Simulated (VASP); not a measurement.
# WC (P1) in VASP: notebook

The runs below take WC through single point, with LDA.

All numbers are computed with VASP 6.6.1; they aren't measurements. Logs are shortened: lines on timing, memory, paths and dates and some standing lists are left out, and cuts for length are marked.

## Step 1: The cell of the first run

The typed cell holds 2 atoms: a = 3.096 Å, b = 3.096 Å, c = 3.096 Å, α = 60.00°, β = 60.00°, γ = 60.00°.

## Step 2: Single point, LDA

INCAR

```
PREC = Accurate
ENCUT = 1300
EDIFF = 1E-6
ISMEAR = -1
SIGMA = 0.15
LREAL = False
LASPH = True
NELM = 120
ALGO = Normal
ISIF = 2
LWAVE = False
LCHARG = False
GGA = CA
NBANDS = 16
GGA_COMPAT = False
```

KPOINTS

```
regular mesh
0
Gamma
  8 8 8
```

POSCAR

```
WC
1.0
    0.0000000000      2.1890194256      2.1890194256
    2.1890194256      0.0000000000      2.1890194256
    2.1890194256      2.1890194256      0.0000000000
W C
1 1
Direct
    0.9985400000      0.0177800000      0.9937700000
    0.4918800000      0.5087100000      0.5022500000
```

Potentials or basis: VASP PAW LDA potentials, release 64 (W_sv, C_h).

Run with:

```
$ cat potpaw_LDA.64/W_sv/POTCAR potpaw_LDA.64/C_h/POTCAR > POTCAR
$ mpirun -np 1 vasp_std > vasp.out
```

OUTCAR:

```text
PREC = Accurate
   ENCUT = 1300
   EDIFF = 1E-6
   ISMEAR = -1
   LREAL = False
   LASPH = True
   NELM = 120
   ISIF = 2
   GGA = CA

 ion  position               nearest neighbor table
   1  0.999  0.018  0.994-   2 2.15   2 2.19   2 2.19   2 2.19   2 2.19   2 2.22
   2  0.492  0.509  0.502-   1 2.15   1 2.19   1 2.19   1 2.19   1 2.19   1 2.22

  LATTYP: Found a face centered cubic cell.
 ALAT       =     4.3780388512

  Lattice vectors:

 A1 = (   0.0000000000,   2.1890194256,   2.1890194256)
 A2 = (   2.1890194256,   0.0000000000,   2.1890194256)
 A3 = (   2.1890194256,   2.1890194256,   0.0000000000)

Analysis of symmetry for initial positions (statically):
=====================================================================
 Subroutine PRICEL returns:
 Original cell was already a primitive cell.

 Routine SETGRP: Setting up the symmetry group for a
 face centered cubic supercell.

 Subroutine GETGRP returns: Found  1 space group operations
 (whereof  1 operations were pure point group operations)
 out of a pool of 48 trial point group operations.

The static configuration has the point symmetry C_1 .

Analysis of symmetry for dynamics (positions and initial velocities):
=====================================================================
 Subroutine PRICEL returns:
 Original cell was already a primitive cell.

 Routine SETGRP: Setting up the symmetry group for a
 face centered cubic supercell.

 Subroutine GETGRP returns: Found  1 space group operations
 (whereof  1 operations were pure point group operations)
 out of a pool of 48 trial point group operations.

The dynamic configuration has the point symmetry C_1 .

 Subroutine INISYM returns: Found  1 space group operations
 (whereof  1 operations are pure point group operations),
 and found     1 'primitive' translations

----------------------------------------------------------------------------------------

                                     Primitive cell

  volume of cell :      20.9787

  direct lattice vectors                    reciprocal lattice vectors
     0.000000000  2.189019426  2.189019426    -0.228412774  0.228412774  0.228412774
     2.189019426  0.000000000  2.189019426     0.228412774 -0.228412774  0.228412774
     2.189019426  2.189019426  0.000000000     0.228412774  0.228412774 -0.228412774

  length of vectors
     3.095740960  3.095740960  3.095740960     0.395622530  0.395622530  0.395622530
[... 79 lines left out ...]
   ENCUT  = 1300.0 eV  95.55 Ry    9.77 a.u.   9.10  9.10  9.10*2*pi/ulx,y,z
   NELM   =    120;   NELMIN=  2; NELMDL= -5     # of ELM steps
   EDIFF  = 0.1E-05   stopping-criterion for ELM
   LREAL  =      F    real-space projection
   EDIFFG = 0.1E-04   stopping-criterion for IOM
   NSW    =      0    number of steps for IOM
   IBRION =     -1    ionic relax: 0-MD 1-quasi-New 2-CG
   NFREE  =      0    steps in history (QN), initial steepest desc. (CG)
   ISIF   =      2    stress and relaxation
   ISYM   =      2    0-nonsym 1-usesym 2-fastsym
   POTIM  = 0.5000    time-step for ionic-motion
   TEBEG  =    0.0;   TEEND  =   0.0 temperature during run
   PSTRESS=    0.0 pullay stress
   NELECT =      18.0000    total number of electrons
   NUPDOWN=      -1.0000    fix difference up-down
   EMIN   =  10.00;   EMAX   =-10.00  energy-range for DOS
   EFERMI =   0.00;   METHOD = LEGACY
   ISMEAR =    -1;   SIGMA  =   0.15  broadening in eV -4-tet -1-fermi 0-gaus
   EFERMI_NEDOS =   21; number of points for ismear=-14 and -15
   IALGO  =     38    algorithm
   IMIX   =      4    mixing-type and parameters
     AMIX     =   0.40;   BMIX     =  1.00
     AMIX_MAG =   1.60;   BMIX_MAG =  1.00
  volume/ion in A,a.u.               =      10.49        70.79
  Fermi-wavevector in a.u.,A,eV,Ry     =   1.555629  2.939713 32.925852  2.419982
  Thomas-Fermi vector in A             =   2.659542
   LORBIT       =      0    0 simple, 1 ext, 2 COOP (PROOUT), +10 PAW based schemes
   GGA     = CA    functional components
   LHFCALC =     F    Hartree Fock is set to
   AEXX    =    0.0000 exact exchange contribution
   IVDW    =     0    specifies the selected vdW correction
   LEPSILON=     F    determine dielectric tensor
   LRPA    =     F    only Hartree local field effects (RPA)
 non-spin polarized calculation
  energy-cutoff  :     1300.00
  volume of cell :       20.98
 maximum number of plane-waves:      2252
   NGX = 19   NGY = 19   NGZ = 19

 number of electron      18.0000000 magnetization

 Free energy of the ion-electron system (eV)
  ---------------------------------------------------
  ext. energy  EPLUGINS =         0.00000000
  ---------------------------------------------------
  free energy    TOTEN  =       -23.82060847 eV

  energy without entropy =      -23.73628670  energy(sigma->0) =      -23.77844758

 E-fermi :  12.7251     XC(G=0): -13.9622

 val. band max:       12.6988547719   @ k =   0.0000   0.2500  -0.3750
 cond. band min:      12.7319630708   @ k =   0.2500   0.0000   0.0000
 fundamental gap:      0.0331082989
 Fermi energy:        12.7250995502

 k-point     1 :       0.0000    0.0000    0.0000
  band No.  band energies     occupation
      1     -62.2751      2.00000
      2     -26.5288      2.00000
      3     -26.5279      2.00000
      4     -26.5279      2.00000
      5      -2.9887      2.00000
      6       9.8612      2.00000
[... 433 lines left out ...]
      3     -26.5924      2.00000
      4     -26.5804      2.00000
      5      -1.5450      2.00000
      6       6.3923      2.00000
[... 8 lines left out ...]
     15      25.2718      0.00000
     16      28.7901      0.00000

 [... further k-points ...]

------------------------ aborting loop because EDIFF is reached ----------------------------------------

  FORCE on cell =-STRESS in cart. coord.  units (eV):
  Direction    XX          YY          ZZ          XY          YZ          ZX
  --------------------------------------------------------------------------------------
  -------------------------------------------------------------------------------------
  Total       -1.5211290     -1.5201513     -1.4400769      0.0000787      0.0021334     -0.0006925
  in kB     -116.1710171   -116.0963479   -109.9809419      0.0060113      0.1629330     -0.0528838
  external PRESSURE =    -114.0827689 kB  Pullay stress =       0.0000000 kB

 VOLUME and BASIS-vectors are now :
 -----------------------------------------------------------------------------
  energy-cutoff  :     1300.00
  volume of cell :       20.98
      direct lattice vectors                 reciprocal lattice vectors
     0.000000000  2.189019426  2.189019426    -0.228412774  0.228412774  0.228412774
     2.189019426  0.000000000  2.189019426     0.228412774 -0.228412774  0.228412774
     2.189019426  2.189019426  0.000000000     0.228412774  0.228412774 -0.228412774

 POSITION                                       TOTAL-FORCE (eV/Angst)
 -----------------------------------------------------------------------------------
      2.21430      4.36121      2.22474        -0.008229      0.025393     -0.219747
      2.21301      2.17617      2.19031         0.008229     -0.025393      0.219747
 -----------------------------------------------------------------------------------
    total drift:                               -0.000011     -0.000010     -0.000026

  FREE ENERGIE OF THE ION-ELECTRON SYSTEM (eV)
  ---------------------------------------------------
  free  energy   TOTEN  =       -23.8206084654 eV

  energy  without entropy=      -23.7362866997  energy(sigma->0) =      -23.77844758
```

stdout:

```text
POSCAR found type information on POSCAR W C
 POSCAR found :  2 types and       2 ions
 scaLAPACK will be used
 LDA part: xc-table for (Slater(with rela. corr.)+CA(PZ))
 , standard interpolation
 POSCAR, INCAR and KPOINTS ok, starting setup
 FFT: planning ... GRIDC
 FFT: planning ... GRID_SOFT
 FFT: planning ... GRID
 WAVECAR not read
 entering main loop
```

It took 82 s on 1 thread of Intel Xeon 6975P-C (Granite Rapids), shared host; peak memory 0.45 GiB.

Results:

| Property | Result |
| --- | --- |
| Free energy | -23.8206 eV |
| Pressure | -11.4 GPa |
| Largest force | 0.221 eV/Å |
| Band gap on the k mesh | zero (bands 9 and 10 overlap by 3.10 eV) |

Forces on the atoms (eV/Å):
```
W   -0.008  0.025 -0.220
C    0.008 -0.025  0.220
```

Stress tensor (GPa, compression positive):
```
-11.62   0.00  -0.01
  0.00 -11.61   0.02
 -0.01   0.02 -11.00
```

Caveat: the cell stands under tension; spin-orbit coupling is left out, which moves the levels of the heavy elements.

## Step 3: Single point, LDA

This run uses another cell than the first one, of 10.54 Å³/atom.

INCAR

```
SYSTEM = WC
PREC = Accurate
ENCUT = 1300
EDIFF = 1E-6
ISMEAR = -1
SIGMA = 0.15
LREAL = .FALSE.
LASPH = .TRUE.
NELM = 120
ALGO = Normal
ISIF = 2
LWAVE = .FALSE.
LCHARG = .FALSE.
NBANDS = 16
GGA_COMPAT = .FALSE.
```

KPOINTS

```
Automatic mesh
0
G
  8 8 8
  0 0 0
```

POSCAR

```
WC
1.0
    0.0000000000      2.1926800000      2.1926800000
    2.1926800000      0.0000000000      2.1926800000
    2.1926800000      2.1926800000      0.0000000000
W C
1 1
Direct
    0.9985400000      0.0177800000      0.9937700000
    0.4918800000      0.5087100000      0.5022500000
```

Potentials or basis: VASP PAW LDA potentials, release 64 (W_sv, C_h).

Run with:

```
$ cat potpaw_LDA.64/W_sv/POTCAR potpaw_LDA.64/C_h/POTCAR > POTCAR
$ mpirun -np 1 vasp_std > vasp.out
```

OUTCAR:

```text
SYSTEM = WC
   PREC = Accurate
   ENCUT = 1300
   EDIFF = 1E-6
   ISMEAR = -1
   LREAL = .FALSE.
   LASPH = .TRUE.
   NELM = 120
   ISIF = 2

 ion  position               nearest neighbor table
   1  0.999  0.018  0.994-   2 2.16   2 2.19   2 2.19   2 2.19   2 2.20   2 2.23
   2  0.492  0.509  0.502-   1 2.16   1 2.19   1 2.19   1 2.19   1 2.20   1 2.23

  LATTYP: Found a face centered cubic cell.
 ALAT       =     4.3853600000

  Lattice vectors:

 A1 = (   0.0000000000,   2.1926800000,   2.1926800000)
 A2 = (   2.1926800000,   0.0000000000,   2.1926800000)
 A3 = (   2.1926800000,   2.1926800000,   0.0000000000)

Analysis of symmetry for initial positions (statically):
=====================================================================
 Subroutine PRICEL returns:
 Original cell was already a primitive cell.

 Routine SETGRP: Setting up the symmetry group for a
 face centered cubic supercell.

 Subroutine GETGRP returns: Found  1 space group operations
 (whereof  1 operations were pure point group operations)
 out of a pool of 48 trial point group operations.

The static configuration has the point symmetry C_1 .

Analysis of symmetry for dynamics (positions and initial velocities):
[... 160 lines left out ...]
 val. band max:       12.6185069421   @ k =   0.0000   0.2500  -0.3750
 cond. band min:      12.6521908498   @ k =   0.2500   0.0000   0.0000
 fundamental gap:      0.0336839077
 Fermi energy:        12.6439540602

 k-point     1 :       0.0000    0.0000    0.0000
  band No.  band energies     occupation
      1     -62.3575      2.00000
      2     -26.6116      2.00000
      3     -26.6107      2.00000
      4     -26.6107      2.00000
      5      -3.0242      2.00000
      6       9.8008      2.00000
[... 433 lines left out ...]
      3     -26.6740      2.00000
      4     -26.6623      2.00000
      5      -1.5896      2.00000
      6       6.3442      2.00000
[... 8 lines left out ...]
     15      25.1687      0.00000
     16      28.6447      0.00000

 [... further k-points ...]

------------------------ aborting loop because EDIFF is reached ----------------------------------------

  FORCE on cell =-STRESS in cart. coord.  units (eV):
  Direction    XX          YY          ZZ          XY          YZ          ZX
  --------------------------------------------------------------------------------------
  -------------------------------------------------------------------------------------
  Total       -1.7568763     -1.7559170     -1.6768275      0.0000722      0.0020718     -0.0006721
  in kB     -133.5045312   -133.4316348   -127.4216418      0.0054888      0.1574364     -0.0510695
  external PRESSURE =    -131.4526026 kB  Pullay stress =       0.0000000 kB

 VOLUME and BASIS-vectors are now :
 -----------------------------------------------------------------------------
  energy-cutoff  :     1300.00
  volume of cell :       21.08
      direct lattice vectors                 reciprocal lattice vectors
     0.000000000  2.192680000  2.192680000    -0.228031450  0.228031450  0.228031450
     2.192680000  0.000000000  2.192680000     0.228031450 -0.228031450  0.228031450
     2.192680000  2.192680000  0.000000000     0.228031450  0.228031450 -0.228031450

 POSITION                                       TOTAL-FORCE (eV/Angst)
 -----------------------------------------------------------------------------------
      2.21801      4.36850      2.22846        -0.007948      0.024526     -0.212206
      2.21671      2.17981      2.19397         0.007948     -0.024526      0.212206
 -----------------------------------------------------------------------------------
    total drift:                               -0.000013     -0.000009     -0.000025

  FREE ENERGIE OF THE ION-ELECTRON SYSTEM (eV)
  ---------------------------------------------------
  free  energy   TOTEN  =       -23.8125848512 eV

  energy  without entropy=      -23.7278657733  energy(sigma->0) =      -23.77022531
```

OSZICAR:

```text
N       E                     dE             d eps       ncg     rms          rms(c)
DAV:   1     0.170883556018E+03    0.17088E+03   -0.16097E+04  8328   0.241E+03
DAV:   2    -0.206192808837E+02   -0.19150E+03   -0.18438E+03 10368   0.505E+02
DAV:   3    -0.272226318641E+02   -0.66034E+01   -0.65100E+01  9088   0.763E+01
DAV:   4    -0.272764965690E+02   -0.53865E-01   -0.53847E-01 10640   0.766E+00
DAV:   5    -0.272768277608E+02   -0.33119E-03   -0.33119E-03  9240   0.624E-01    0.308E+01
DAV:   6    -0.239504608407E+02    0.33264E+01   -0.82192E+00 12096   0.274E+01    0.780E+00
DAV:   7    -0.238475088927E+02    0.10295E+00   -0.56448E-01  8440   0.637E+00    0.634E+00
DAV:   8    -0.238150723357E+02    0.32437E-01   -0.10520E-01 10000   0.264E+00    0.135E+00
DAV:   9    -0.238127363470E+02    0.23360E-02   -0.41760E-03  9600   0.559E-01    0.963E-02
DAV:  10    -0.238125840308E+02    0.15232E-03   -0.49662E-04 10136   0.246E-01    0.370E-02
DAV:  11    -0.238125846769E+02   -0.64614E-06   -0.15419E-05  9632   0.376E-02    0.532E-03
DAV:  12    -0.238125848512E+02   -0.17429E-06   -0.61096E-07  6464   0.808E-03
   1 F= -.23812585E+02 E0= -.23770225E+02  d E =-.847191E-01
```

stdout:

```text
POSCAR found type information on POSCAR W C
 POSCAR found :  2 types and       2 ions
 scaLAPACK will be used
 LDA part: xc-table for (Slater(with rela. corr.)+CA(PZ))
 , standard interpolation
 POSCAR, INCAR and KPOINTS ok, starting setup
 FFT: planning ... GRIDC
 FFT: planning ... GRID_SOFT
 FFT: planning ... GRID
 WAVECAR not read
 entering main loop
```

Run time: 2.5 min. Hardware: 1 thread of Intel Xeon Platinum 8488C (Sapphire Rapids), shared host; peak memory 0.45 GiB.

Results:

```yaml
Free_energy: -23.8126 eV
Pressure: -13.1 GPa
Largest_force: 0.214 eV/Å
Band_gap_on_the_k_mesh: zero (bands 9 and 10 overlap by 3.08 eV)
```

Forces in eV/Å, atoms in the order of the input:
```
W   -0.008  0.025 -0.212
C    0.008 -0.025  0.212
```

Levels at points of the mesh, in eV from the Fermi level:
```tsv
k point	band 7	band 8	band 9	band 10	band 11	band 12
(0.00, 0.00, 0.00)	-2.84	-2.81	-1.41	-1.07	-1.04	-1.00
(0.50, 0.00, 0.00)	-6.61	-6.60	0.97	0.97	2.26	4.96
(0.00, 0.50, 0.00)	-6.61	-6.61	0.97	0.97	2.26	4.97
(0.00, 0.00, 0.50)	-6.61	-6.61	0.97	0.97	2.26	4.97
(0.50, 0.50, 0.50)	-6.61	-6.61	0.97	0.97	2.26	4.96
(0.50, 0.50, 0.00)	-5.53	-2.49	-2.49	0.78	2.20	2.20
(0.00, 0.50, 0.50)	-5.54	-2.50	-2.46	0.80	2.20	2.20
(0.50, 0.00, 0.50)	-5.54	-2.50	-2.47	0.80	2.20	2.20
```

Caveat: the cell stands under tension; spin-orbit coupling is left out, which moves the levels of the heavy elements.

## Step 4: Single point, LDA

This run uses another cell than the first one, of 10.54 Å³/atom.

INCAR

```
PREC = Accurate ; ENCUT = 1300
EDIFF = 1E-6 ; ISMEAR = -1
SIGMA = 0.15 ; LREAL = False
LASPH = True ; NELM = 120
ALGO = Normal ; ISIF = 2
LWAVE = False ; LCHARG = False
NBANDS = 16 ; GGA_COMPAT = False
```

KPOINTS

```
regular mesh
0
Gamma
  8 8 8
```

POSCAR: that of step 3 with these lines changed.

```diff
@@ -8,3 +8,3 @@
 Direct
-    0.9985400000      0.0177800000      0.9937700000
+    0.9994521258      0.0168678742      0.9928578742
     0.4918800000      0.5087100000      0.5022500000
```

Run with:

```
$ cat potpaw_LDA.64/W_sv/POTCAR potpaw_LDA.64/C_h/POTCAR > POTCAR
$ mpirun -np 1 vasp_std > vasp.out
```

Wall time 9.9 min (1 thread of AMD EPYC 7R43 (Zen 3), shared host); peak memory 0.42 GiB.

The run converged. Its results:

* Free energy: -23.8126 eV
* Pressure: -13.1 GPa
* Largest force: 0.214 eV/Å
* Band gap on the k mesh: zero (bands 9 and 10 overlap by 3.08 eV)

Forces on the atoms (eV/Å):
```
W    0.017  0.025 -0.212
C   -0.017 -0.025  0.212
```

Stress tensor (GPa, compression positive):
```
-13.35   0.00   0.01
  0.00 -13.34   0.02
  0.01   0.02 -12.74
```

Levels at points of the mesh, in eV from the Fermi level:
| k point | band 5 | band 6 | band 7 | band 8 | band 9 | band 10 | band 11 | band 12 | band 13 | band 14 |
| --- | --- | --- | --- | --- | --- | --- | --- | --- | --- | --- |
| (0.00, 0.00, 0.00) | -15.67 | -2.84 | -2.84 | -2.81 | -1.41 | -1.08 | -1.04 | -0.99 | -0.69 | 6.61 |
| (0.50, 0.00, 0.00) | -11.00 | -9.78 | -6.61 | -6.61 | 0.97 | 0.97 | 2.26 | 4.96 | 8.67 | 8.71 |
| (0.00, 0.50, 0.00) | -11.00 | -9.78 | -6.61 | -6.61 | 0.97 | 0.97 | 2.26 | 4.96 | 8.67 | 8.71 |
| (0.00, 0.00, 0.50) | -11.00 | -9.78 | -6.61 | -6.61 | 0.97 | 0.97 | 2.26 | 4.97 | 8.67 | 8.71 |
| (0.50, 0.50, 0.50) | -11.00 | -9.79 | -6.61 | -6.60 | 0.97 | 0.97 | 2.26 | 4.96 | 8.66 | 8.71 |
| (0.50, 0.50, 0.00) | -13.45 | -5.81 | -5.53 | -2.49 | -2.49 | 0.78 | 2.20 | 2.20 | 5.37 | 7.32 |
| (0.00, 0.50, 0.50) | -13.45 | -5.83 | -5.54 | -2.50 | -2.46 | 0.80 | 2.20 | 2.20 | 5.40 | 7.30 |
| (0.50, 0.00, 0.50) | -13.45 | -5.83 | -5.54 | -2.50 | -2.47 | 0.80 | 2.20 | 2.20 | 5.40 | 7.30 |

Caveat: the cell stands under tension; spin-orbit coupling is left out, which moves the levels of the heavy elements.

## Step 5: The runs side by side

```csv
cell,gap on the mesh (eV),pressure (GPa),largest force (eV/Å)
"a = 3.096 Å, angles 60.0°, 2 atoms, atomic positions A",none,-11.4,0.22
"a = 3.101 Å, angles 60.0°, 2 atoms, atomic positions A",none,-13.1,0.21
"a = 3.101 Å, angles 60.0°, 2 atoms, atomic positions B",none,-13.1,0.21
```

Alike in all rows: task single point; level LDA; potentials or basis VASP PAW LDA potentials, release 64 (W_sv, C_h); no spin polarisation; k mesh 8 × 8 × 8; cutoff (eV) 1300; smearing fermi-dirac 0.15 eV.

Caveats: the cell stands under tension; spin-orbit coupling is left out, which moves the levels of the heavy elements.

Total energies depend on the potentials used, so only differences within one code and one set of settings carry meaning.

The gap in the log of VASP goes by the Fermi energy; the results here count the filled bands.